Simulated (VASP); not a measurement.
Here is a VASP 6.6.1 calculation.

INCAR

```
SYSTEM = Hf3Zr2Ta3Ti5Mo3
  PREC = Accurate
  ENCUT = 520
  EDIFF = 1E-6
  ISMEAR = 0
  SIGMA = 0.1
  LREAL = Auto
  LASPH = .True.
  NELM = 100
  ALGO = Fast
  ISIF = 2
  LWAVE = .False.
  LCHARG = .False.
  GGA = PS
  NBANDS = 108
  KPAR = 2
```

KPOINTS

```
regular mesh
0
Gamma
  5 5 5
  0 0 0
```

Contents of POSCAR:

```
Hf3Zr2Ta3Ti5Mo3
1.0
    6.6155600000      0.0870750000     -0.0216200000
    0.0863070000      6.6035990000     -0.0188320000
   -0.0215220000     -0.0193950000      6.5646580000
Ti Zr Mo Hf Ta
5 2 3 3 3
Direct
    0.5255091364      0.9952462127      0.9744105630
    0.9757516931      0.9804074072      0.5033062429
    0.5287596934      0.9879499114      0.5217694309
    0.2655980419      0.7627010441      0.2399454416
    0.2612220233      0.2466031966      0.7604437091
    0.7450721363      0.2473688441      0.2451466447
    0.9962620642      0.5183961915      0.5027595839
    0.9870142854      0.0008033964      0.9897601638
    0.5030892451      0.5017672937      0.9942051229
    0.7463089001      0.7532514366      0.7535278528
    0.9960400257      0.5117707691      0.9969267095
    0.2554500469      0.2289024073      0.2436929065
    0.2531939291      0.7708080836      0.7631382005
    0.4941691381      0.5059187421      0.5053965386
    0.7216066361      0.7455619504      0.2423037922
    0.7474312938      0.2528565089      0.7540625746
```

Potentials or basis: VASP PAW PBE potentials, release 64 (Ti_sv, Zr_sv, Mo_sv, Hf_pv, Ta_pv).

Launch:

```bash
$ cat potpaw_PBE.64/Ti_sv/POTCAR potpaw_PBE.64/Zr_sv/POTCAR potpaw_PBE.64/Mo_sv/POTCAR potpaw_PBE.64/Hf_pv/POTCAR potpaw_PBE.64/Ta_pv/POTCAR > POTCAR
$ mpirun -np 2 vasp_std > vasp.out
```

Estimate the pressure.

-0.2 GPa.

Estimate the band gap on the k mesh.

zero (an odd number of electrons rules out a gap without spin polarisation).

Forces on the atoms (eV/Å):
```
Ti  -0.023  0.005  0.062
Ti  -0.019  0.022  0.035
Ti  -0.076 -0.038 -0.028
Ti  -0.025  0.038 -0.008
Ti  -0.050 -0.033 -0.010
Zr   0.047 -0.030  0.001
Zr   0.040 -0.046  0.009
Mo  -0.015 -0.026  0.030
Mo  -0.036  0.049  0.024
Mo   0.001 -0.007 -0.013
Hf   0.005 -0.002  0.021
Hf  -0.005  0.020 -0.041
Hf   0.054  0.033 -0.043
Ta  -0.006  0.002  0.039
Ta   0.001  0.011 -0.051
Ta   0.106  0.002 -0.027
```

Caveat: the PAW data sets were made with another functional, which shifts forces and pressure a little; spin-orbit coupling is left out, which moves the levels of the heavy elements.

The PBEsol single point behind this (16 atoms in its input) took 72 min (wall time) on 2 MPI ranks of Intel Xeon 6975P-C (Granite Rapids). The host was shared with other jobs, which can slow a run.
